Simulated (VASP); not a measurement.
AlFe3B:

```
Al Fe B
1.0
     3.82232    0.00000    0.00000
     0.00000    3.82232    0.00000
     0.00000    0.00000    3.82232
Al Fe B
1 3 1
Direct
  0.50000 0.50000 0.50000
  0.50000 0.00000 0.00000
  0.00000 0.50000 0.00000
  0.00000 0.00000 0.50000
  0.00000 0.00000 0.00000
```

| Quantity | Value |
| --- | --- |
| Program | VASP 6.6.1 |
| Task | relaxation of cell and atoms |
| Functional | PBE |
| Potentials or basis | VASP PAW PBE potentials, release 64 (Al, Fe, B) |
| Cutoff | 600 eV |
| k mesh | 10 × 10 × 10 |
| Occupations | gaussian, width 0.1 eV |
| Spin | no spin polarisation |

At the start: pressure -6.5 GPa; volume 11.17 Å³/atom.

Q: How do energy, volume and symmetry change on relaxing?

A: Over 3 steps the energy falls by 7.6 meV/atom and the volume is 10.81 Å³/atom (-3.2 %); space group Pm-3m (No. 221, to 0.1 Å) before and after.

The path:
| step | energy change (eV) | largest force (eV/Å) | pressure (GPa) | volume (Å³) |
| --- | --- | --- | --- | --- |
| 1 | 0.0000 | 0.0000 | -6.53 | 55.84 |
| 2 | 0.0026 | 0.0000 | 7.50 | 52.25 |
| 3 | -0.0381 | 0.0000 | 0.00 | 54.04 |

Final structure:
```
Al Fe B
1.0
     3.78066    0.00000    0.00000
     0.00000    3.78066    0.00000
     0.00000    0.00000    3.78066
Al Fe B
1 3 1
Direct
  0.50000 0.50000 0.50000
  0.50000 0.00000 0.00000
  0.00000 0.50000 0.00000
  0.00000 0.00000 0.50000
  0.00000 0.00000 0.00000
```

Caveat: the run has no spin polarisation.

Cost: the PBE cell relaxation behind this (5 atoms in its input) needed 1.7 min of wall time on one MPI rank of Intel Xeon 6975P-C (Granite Rapids). Launch command: `mpirun -np 1 vasp_std > vasp.out`. The host was shared, so the time is rough.
